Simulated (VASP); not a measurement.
# TiC (Fm-3m) in VASP: notebook, part 2 of 2

VASP 6.6.1. The steps go on from the part before.

## Step 3: Vibrations by perturbation theory, PBE

This run uses another cell than the first one, of 10.17 Å³/atom.

Input file INCAR:

```
ALGO     = Normal         # electronic algorithm
EDIFF    = 1E-8           # SCF threshold, eV
ENCUT    = 520            # plane-wave cutoff, eV
GGA      = PE             # functional
IBRION   = 8              # ionic algorithm
ISIF     = 2              # what is computed and relaxed
ISMEAR   = -1             # smearing method
LASPH    = True           # aspherical terms in the spheres
LCHARG   = False          # write CHGCAR
LREAL    = False          # projectors in reciprocal space
LWAVE    = False          # write WAVECAR
NBANDS   = 15             # bands
NELM     = 60             # most SCF steps
NSW      = 1              # ionic steps
PREC     = Accurate       # precision mode
SIGMA    = 0.15           # smearing width, eV
```

Input file KPOINTS:

```
k-points
0
Gamma
  16 16 16
```

Input file POSCAR:

```
TiC
1.0
    0.0000000000      2.1666605865      2.1666605865
    2.1666605865      0.0000000000      2.1666605865
    2.1666605865      2.1666605865      0.0000000000
Ti C
1 1
Direct
    0.0000000000      0.0000000000      0.0000000000
    0.5000000000      0.5000000000      0.5000000000
```

Potentials or basis: VASP PAW PBE potentials, release 64 (Ti_sv, C).

On the command line:

```sh
cat potpaw_PBE.64/Ti_sv/POTCAR potpaw_PBE.64/C/POTCAR > POTCAR
mpirun -np 1 vasp_std > vasp.out
```

OUTCAR:

```text
EDIFF = 1E-8
   ENCUT = 520
   GGA = PE
   IBRION = 8
   ISIF = 2
   ISMEAR = -1
   LASPH = True
   LREAL = False
   NELM = 60
   NSW = 1
   PREC = Accurate

 ion  position               nearest neighbor table
   1  0.000  0.000  0.000-   2 2.17   2 2.17   2 2.17   2 2.17   2 2.17   2 2.17
   2  0.500  0.500  0.500-   1 2.17   1 2.17   1 2.17   1 2.17   1 2.17   1 2.17

  LATTYP: Found a face centered cubic cell.
 ALAT       =     4.3333211730

  Lattice vectors:

 A1 = (   0.0000000000,   2.1666605865,   2.1666605865)
 A2 = (   2.1666605865,   0.0000000000,   2.1666605865)
 A3 = (   2.1666605865,   2.1666605865,   0.0000000000)

Analysis of symmetry for initial positions (statically):
=====================================================================
 Subroutine PRICEL returns:
 Original cell was already a primitive cell.

 Routine SETGRP: Setting up the symmetry group for a
 face centered cubic supercell.

 Subroutine GETGRP returns: Found 48 space group operations
 (whereof 48 operations were pure point group operations)
 out of a pool of 48 trial point group operations.

The static configuration has the point symmetry O_h .

Analysis of symmetry for dynamics (positions and initial velocities):
=====================================================================
 Subroutine PRICEL returns:
 Original cell was already a primitive cell.

 Routine SETGRP: Setting up the symmetry group for a
 face centered cubic supercell.

 Subroutine GETGRP returns: Found 48 space group operations
 (whereof 48 operations were pure point group operations)
 out of a pool of 48 trial point group operations.

The dynamic configuration has the point symmetry O_h .

 Subroutine INISYM returns: Found 48 space group operations
 (whereof 48 operations are pure point group operations),
 and found     1 'primitive' translations

----------------------------------------------------------------------------------------

                                     Primitive cell

  volume of cell :      20.3424

  direct lattice vectors                    reciprocal lattice vectors
     0.000000000  2.166660586  2.166660586    -0.230769878  0.230769878  0.230769878
     2.166660586  0.000000000  2.166660586     0.230769878 -0.230769878  0.230769878
     2.166660586  2.166660586  0.000000000     0.230769878  0.230769878 -0.230769878

  length of vectors
     3.064120786  3.064120786  3.064120786     0.399705154  0.399705154  0.399705154

  position of ions in fractional coordinates (direct lattice)
     0.000000000  0.000000000  0.000000000
     0.500000000  0.500000000  0.500000000

  ion indices of the primitive-cell ions
   primitive index   ion index
                 1           1
                 2           2

[... 545 lines left out ...]
      3     -23.2309      2.00000
      4     -23.2192      2.00000
      5      -2.7623      2.00000
      6       9.1796      1.61198
      7       9.3651      1.09342
      8       9.3731      1.06705
      9      10.2020      0.00906
     10      10.7755      0.00020
     11      11.6601      0.00000
     12      12.2164      0.00000
     13      13.0773      0.00000
     14      20.2666      0.00000
     15      23.4919      0.00000

 [... further k-points ...]

------------------------ aborting loop because EDIFF is reached ----------------------------------------

  FORCE on cell =-STRESS in cart. coord.  units (eV):
  Direction    XX          YY          ZZ          XY          YZ          ZX
  --------------------------------------------------------------------------------------
  -------------------------------------------------------------------------------------
  Total        0.0292627      0.0292627      0.0292627      0.0000000      0.0000000      0.0000000
  in kB        2.3047454      2.3047454      2.3047454      0.0000000      0.0000000      0.0000000
  external PRESSURE =       2.3047454 kB  Pullay stress =       0.0000000 kB

 VOLUME and BASIS-vectors are now :
 -----------------------------------------------------------------------------
  energy-cutoff  :      520.00
  volume of cell :       20.34
      direct lattice vectors                 reciprocal lattice vectors
     0.000000000  2.166660586  2.166660586    -0.230769878  0.230769878  0.230769878
     2.166660586  0.000000000  2.166660586     0.230769878 -0.230769878  0.230769878
     2.166660586  2.166660586  0.000000000     0.230769878  0.230769878 -0.230769878

 POSITION                                       TOTAL-FORCE (eV/Angst)
 -----------------------------------------------------------------------------------
      0.00000      0.00000      0.00000         0.000000     -0.000000     -0.000000
      2.16666      2.16666      2.16666        -0.000000      0.000000      0.000000
 -----------------------------------------------------------------------------------
    total drift:                                0.000000     -0.000000     -0.000000

  FREE ENERGIE OF THE ION-ELECTRON SYSTEM (eV)
  ---------------------------------------------------
  free  energy   TOTEN  =       -18.7208772328 eV

  energy  without entropy=      -18.6959195941  energy(sigma->0) =      -18.70839841

[... ionic steps 2 to 3 ...]

--------------------------------------- Ionic step        4  -------------------------------------------

------------------------ aborting loop because EDIFF is reached ----------------------------------------

[... ionic steps 5 to 6 ...]

--------------------------------------- Ionic step        7  -------------------------------------------

 Free energy of the ion-electron system (eV)
  ---------------------------------------------------
  ---------------------------------------------------
  free energy    TOTEN  =        -0.11882922 eV

  energy without entropy =       -0.11882922

------------------------ aborting loop because EDIFF is reached ----------------------------------------

 INTERNAL STRAIN TENSOR  FOR ION    2  DIRECTION 1   (eV/Angst):
 -----------------------------------------------------------------------------
    -0.01100  0.00000 -0.00000
    -0.00000  0.00435  0.00000
     0.00000  0.00000  0.00435

 INTERNAL STRAIN TENSOR FOR ION    2 for displacements in x,y,z  (eV/Angst):
          X           Y           Z          XY          YZ          ZX
  --------------------------------------------------------------------------------
  x     0.00000     0.00000     0.00000     0.00000     0.00000     0.00000
  y     0.00000     0.00000     0.00000     0.00000     0.00000     0.00000
  z     0.00000     0.00000     0.00000     0.00000     0.00000     0.00000

 SECOND DERIVATIVES (NOT SYMMETRIZED)
 ------------------------------------
               1X          1Y          1Z          2X          2Y          2Z
  1X    -9.371359    0.000000    0.000000    9.371359    0.000000    0.000000
  1Y     0.000000   -9.371359    0.000000    0.000000    9.371359    0.000000
  1Z     0.000000    0.000000   -9.371359    0.000000    0.000000    9.371359
  2X     9.363135    0.000000    0.000000   -9.363135    0.000000    0.000000
  2Y     0.000000    9.363135    0.000000    0.000000   -9.363135    0.000000
  2Z     0.000000    0.000000    9.363135    0.000000    0.000000   -9.363135

 Eigenvectors and eigenvalues of the dynamical matrix
 ----------------------------------------------------

   1 f  =   15.438808 THz    97.004889 2PiTHz  514.983187 cm-1    63.849749 meV
             X         Y         Z           dx          dy          dz
      0.000000  0.000000  0.000000    -0.447983    0.000000    0.000000
      2.166661  2.166661  2.166661     0.894042    0.000000    0.000000
[... 21 lines left out ...]
   6 f/i=    0.002714 THz     0.017054 2PiTHz    0.090538 cm-1     0.011225 meV
             X         Y         Z           dx          dy          dz
      0.000000  0.000000  0.000000     0.000000    0.000000    0.894042
      2.166661  2.166661  2.166661     0.000000    0.000000    0.447983

--------------------------------------------------------------------------------------------------------

 ELASTIC MODULI CONTR FROM IONIC RELAXATION (kBar)
 Direction    XX          YY          ZZ          XY          YZ          ZX
 --------------------------------------------------------------------------------
 XX           0.0000      0.0000      0.0000      0.0000      0.0000      0.0000
 YY           0.0000      0.0000      0.0000      0.0000      0.0000      0.0000
 ZZ           0.0000      0.0000      0.0000      0.0000      0.0000      0.0000
 XY           0.0000      0.0000      0.0000      0.0000      0.0000      0.0000
 YZ           0.0000      0.0000      0.0000      0.0000      0.0000      0.0000
 ZX           0.0000      0.0000      0.0000      0.0000      0.0000      0.0000
 --------------------------------------------------------------------------------
```

It took 6.9 min on 1 thread of Intel Xeon 8259CL, shared host; peak memory 0.37 GiB.

What came out:

* Highest phonon frequency at Γ: 515 cm⁻¹

Phonon frequencies in cm⁻¹ (negative: imaginary):
| q point | frequencies |
| --- | --- |
| (0.000, 0.000, 0.000) | 0 0 0 515 515 515 |

## Step 4: Vibrations by perturbation theory, PBE (10.37 Å³/atom)

This run uses another cell than the first one, of 10.37 Å³/atom.

Input file INCAR:

```
ALGO = Normal
EDIFF = 1E-8
ENCUT = 520
GGA = PE
IBRION = 8
ISIF = 2
ISMEAR = -1
LASPH = T
LCHARG = F
LREAL = F
LWAVE = F
NBANDS = 15
NELM = 100
NSW = 1
PREC = Accurate
SIGMA = 0.15
```

KPOINTS is that of step 3.

Input file POSCAR:

```
TiC
1.0
    0.0000000000      2.1810097503      2.1810097503
    2.1810097503      0.0000000000      2.1810097503
    2.1810097503      2.1810097503      0.0000000000
Ti C
1 1
Direct
    0.0000000000      0.0000000000      0.0000000000
    0.5000000000      0.5000000000      0.5000000000
```

Potentials or basis: VASP PAW PBE potentials, release 64 (Ti_sv, C).

On the command line:

```sh
cat potpaw_PBE.64/Ti_sv/POTCAR potpaw_PBE.64/C/POTCAR > POTCAR
mpirun -np 1 vasp_std > vasp.out
```

OUTCAR:

```text
EDIFF = 1E-8
   ENCUT = 520
   GGA = PE
   IBRION = 8
   ISIF = 2
   ISMEAR = -1
   LASPH = T
   LREAL = F
   NELM = 100
   NSW = 1
   PREC = Accurate

 ion  position               nearest neighbor table
   1  0.000  0.000  0.000-   2 2.18   2 2.18   2 2.18   2 2.18   2 2.18   2 2.18
   2  0.500  0.500  0.500-   1 2.18   1 2.18   1 2.18   1 2.18   1 2.18   1 2.18

  LATTYP: Found a face centered cubic cell.
 ALAT       =     4.3620195006

  Lattice vectors:

 A1 = (   0.0000000000,   2.1810097503,   2.1810097503)
 A2 = (   2.1810097503,   0.0000000000,   2.1810097503)
 A3 = (   2.1810097503,   2.1810097503,   0.0000000000)

Analysis of symmetry for initial positions (statically):
=====================================================================
 Subroutine PRICEL returns:
 Original cell was already a primitive cell.

 Routine SETGRP: Setting up the symmetry group for a
 face centered cubic supercell.

 Subroutine GETGRP returns: Found 48 space group operations
[... 658 lines left out ...]
 INTERNAL STRAIN TENSOR  FOR ION    2  DIRECTION 1   (eV/Angst):
 -----------------------------------------------------------------------------
    -0.01081  0.00000  0.00000
    -0.00000  0.00500  0.00000
     0.00000  0.00000  0.00500

 INTERNAL STRAIN TENSOR FOR ION    2 for displacements in x,y,z  (eV/Angst):
          X           Y           Z          XY          YZ          ZX
  --------------------------------------------------------------------------------
  x     0.00000     0.00000     0.00000     0.00000     0.00000     0.00000
  y     0.00000     0.00000     0.00000     0.00000     0.00000     0.00000
  z     0.00000     0.00000     0.00000     0.00000     0.00000     0.00000

 SECOND DERIVATIVES (NOT SYMMETRIZED)
 ------------------------------------
               1X          1Y          1Z          2X          2Y          2Z
  1X    -8.663112    0.000000    0.000000    8.663112    0.000000    0.000000
  1Y     0.000000   -8.663112    0.000000    0.000000    8.663112    0.000000
  1Z     0.000000    0.000000   -8.663112    0.000000    0.000000    8.663112
  2X     8.669672    0.000000    0.000000   -8.669672    0.000000    0.000000
  2Y     0.000000    8.669672    0.000000    0.000000   -8.669672    0.000000
  2Z     0.000000    0.000000    8.669672    0.000000    0.000000   -8.669672

 Eigenvectors and eigenvalues of the dynamical matrix
 ----------------------------------------------------

   1 f  =   14.853652 THz    93.328247 2PiTHz  495.464493 cm-1    61.429740 meV
             X         Y         Z           dx          dy          dz
      0.000000  0.000000  0.000000     0.000000    0.447690    0.000000
      2.181010  2.181010  2.181010     0.000000   -0.894189    0.000000
[... 21 lines left out ...]
   6 f/i=    0.002251 THz     0.014141 2PiTHz    0.075071 cm-1     0.009308 meV
             X         Y         Z           dx          dy          dz
      0.000000  0.000000  0.000000     0.000000    0.000000    0.894189
      2.181010  2.181010  2.181010     0.000000    0.000000    0.447690

--------------------------------------------------------------------------------------------------------

 ELASTIC MODULI CONTR FROM IONIC RELAXATION (kBar)
 Direction    XX          YY          ZZ          XY          YZ          ZX
 --------------------------------------------------------------------------------
 XX           0.0000      0.0000      0.0000      0.0000      0.0000      0.0000
 YY           0.0000      0.0000      0.0000      0.0000      0.0000      0.0000
 ZZ           0.0000      0.0000      0.0000      0.0000      0.0000      0.0000
 XY           0.0000      0.0000      0.0000      0.0000      0.0000      0.0000
 YZ           0.0000      0.0000      0.0000      0.0000      0.0000      0.0000
 ZX           0.0000      0.0000      0.0000      0.0000      0.0000      0.0000
 --------------------------------------------------------------------------------
```

It took 7.1 min on 1 thread of Intel Xeon 8259CL, shared host; peak memory 0.37 GiB.

What came out:

```
Highest phonon frequency at Γ : 495 cm⁻¹
```

Phonon frequencies in cm⁻¹ (negative: imaginary):
| q point | frequencies |
| --- | --- |
| (0.000, 0.000, 0.000) | 0 0 0 495 495 495 |

Caveat: the cell stands under pressure or tension, which shifts response properties.

## Step 5: Elastic constants, PBE

Input file INCAR:

```
PREC = Accurate
ENCUT = 600
EDIFF = 1E-8
ISMEAR = -1
SIGMA = 0.15
LREAL = False
LASPH = True
NELM = 60
ALGO = Normal
ISIF = 3
LWAVE = False
LCHARG = False
GGA = PE
IBRION = 6
NFREE = 2
POTIM = 0.015
NSW = 1
```

Input file KPOINTS:

```
regular mesh
0
Gamma
  16 16 16
```

Input file POSCAR:

```
TiC
1.0
    0.0000000000      2.1528412076      2.1528412076
    2.1528412076      0.0000000000      2.1528412076
    2.1528412076      2.1528412076      0.0000000000
Ti C
1 1
Direct
    0.0000000000      0.0000000000      0.0000000000
    0.5000000000      0.5000000000      0.5000000000
```

On the command line:

```sh
cat potpaw_PBE.64/Ti_sv/POTCAR potpaw_PBE.64/C/POTCAR > POTCAR
mpirun -np 1 vasp_std > vasp.out
```

Run time: 12 min. Hardware: 1 thread of Intel Xeon 6975P-C (Granite Rapids), shared host; peak memory 0.66 GiB.

It converged, with:

- Elastic constants C11, C12, C44: 554, 126, 172 GPa
- Voigt bulk modulus: 269 GPa
- Highest phonon frequency at Γ: 533 cm⁻¹

Phonon frequencies in cm⁻¹ (negative: imaginary):
| q point | frequencies |
| --- | --- |
| (0.000, 0.000, 0.000) | 0 0 0 533 533 533 |

Elastic tensor in Voigt notation (GPa, in the Cartesian axes of the cell as first typed):
```
554 126 126   0   0   0
126 554 126   0   0   0
126 126 554   0   0   0
  0   0   0 172   0   0
  0   0   0   0 172   0
  0   0   0   0   0 172
```

Clamped-ion elastic tensor (GPa):
```
554 126 126   0   0   0
126 554 126   0   0   0
126 126 554   0   0   0
  0   0   0 172   0   0
  0   0   0   0 172   0
  0   0   0   0   0 172
```

On the elastic constants: the cell is under a pressure of 5.1 GPa, the mean of the first three numbers on OUTCAR's first "in kB" line. That line isn't among those quoted here. By the convention of its IBRION = 6 tables, VASP leaves the pressure out of the nine constants of the upper-left block (C11, C12, …, C33). The slopes of stress against strain, which give the moduli and decide stability, include it. So 5.1 GPa was added to those nine, and the others, such as C44, are unchanged. That makes C11 554 GPa in place of 549, and the Voigt bulk modulus 269 GPa in place of 264.

Caveat: the cell is under stress, which shifts elastic constants.
